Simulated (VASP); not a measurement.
Set up this calculation in VASP 6.6.1, as the native input.

| Quantity | Value |
| --- | --- |
| Task | single point |
| Functional | PBE |
| Potentials or basis | VASP PAW PBE potentials, release 64 (Tl_d, I) |
| Cutoff | 520 eV |
| k mesh | 1 × 1 × 1 |
| Occupations | gaussian, width 0.01 eV |
| Spin | no spin polarisation |
| Dipole correction | no |
| Further INCAR settings | ALGO = Normal; EDIFF = 1e-06; NBANDS = 25 |

The structure of TlI3 lies in POSCAR:

```
TlI3
1.0
   13.1400000000      0.0000000000      0.0000000000
    0.0000000000      9.0000000000      0.0000000000
    0.0000000000      0.0000000000     13.7800000000
Tl I
1 3
Direct
    0.4473188700      0.5000000000      0.5001139300
    0.3424657500      0.5000000000      0.6736683600
    0.3424657500      0.5000000000      0.3265602300
    0.6575182600      0.5000000000      0.5001139300
```

The input as run:

INCAR

```
SYSTEM = TlI3
PREC = Accurate
ENCUT = 520
EDIFF = 1E-6
ISMEAR = 0
SIGMA = 0.01
LREAL = .False.
LASPH = .True.
NELM = 100
ALGO = Normal
ISIF = 2
LWAVE = .False.
LCHARG = .False.
GGA = PE
NBANDS = 25
```

KPOINTS

```
regular mesh
0
Gamma
  1 1 1
  0 0 0
```

Potentials or basis: VASP PAW PBE potentials, release 64 (Tl_d, I).

Run with:

```sh
$ cat potpaw_PBE.64/Tl_d/POTCAR potpaw_PBE.64/I/POTCAR > POTCAR
$ mpirun -np 1 vasp_gam > vasp.out
```

It gave:

| Item | Value |
| --- | --- |
| Largest force | 0.184 eV/Å |
| Gap between the frontier levels | 1.94 eV |

Caveat: spin-orbit coupling is left out, which moves the levels of the heavy elements.

Wall time 4.1 min on 1 thread of Intel(R) Xeon(R) Processor (Emerald Rapids) (shared host), peak memory 1.2 GiB.
